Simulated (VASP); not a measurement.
A run of VASP 6.6.1 is set up as follows.

Contents of INCAR:

```
ALGO     = Normal         # electronic algorithm
DIPOL    = 0.5 0.5 0.500
EDIFF    = 1E-7           # SCF threshold, eV
ENCUT    = 520            # plane-wave cutoff, eV
GGA      = PE             # functional
IDIPOL   = 3            
ISIF     = 2              # what is computed and relaxed
ISMEAR   = -1             # smearing method
ISPIN    = 2              # spin polarisation
LASPH    = T              # aspherical terms in the spheres
LCHARG   = T              # write CHGCAR
LDIPOL   = T            
LELF     = T              # ELF
LMAXMIX  = 4              # l up to which the mixer works
LORBIT   = 11             # projections on sites
LREAL    = F              # projectors in reciprocal space
LVACPOTAV= T            
LVHAR    = T            
LWAVE    = F              # write WAVECAR
MAGMOM   = 2 2 2          # initial moments
NBANDS   = 29             # bands
NELM     = 150            # most SCF steps
PREC     = Accurate       # precision mode
SIGMA    = 0.1            # smearing width, eV
```

The input KPOINTS:

```
k-points
0
Gamma
  14 14 1
```

File POSCAR:

```
Cr
1.0
    2.8486260734      0.0000000000      0.0000000000
    0.0000000000      2.8486260734      0.0000000000
    0.0000000000      0.0000000000     18.8486000000
Cr
3
Direct
    0.0000000000      0.0000000000      0.4221600048
    0.5000000000      0.5000000000      0.4999999984
    0.0000000000      0.0000000000      0.5778399968
```

Potentials or basis: VASP PAW PBE potentials, release 64 (Cr_pv).

Run with:

```console
$ cat potpaw_PBE.64/Cr_pv/POTCAR > POTCAR
$ mpirun -np 1 vasp_std > vasp.out
```

(1) Predict the site moments.

(2) Predict the net moment.

(3) What does it give for the largest force?

Results:

(1) Cr +2.93, -1.98 (each value once) μB.

(2) 4.48 μB per cell.

(3) 0.027 eV/Å.

Run time: the PBE single point behind this (3 atoms in its input) took 7.2 min of wall time on one MPI rank of Intel Xeon Platinum 8488C (Sapphire Rapids). The host was shared, so the time is rough.
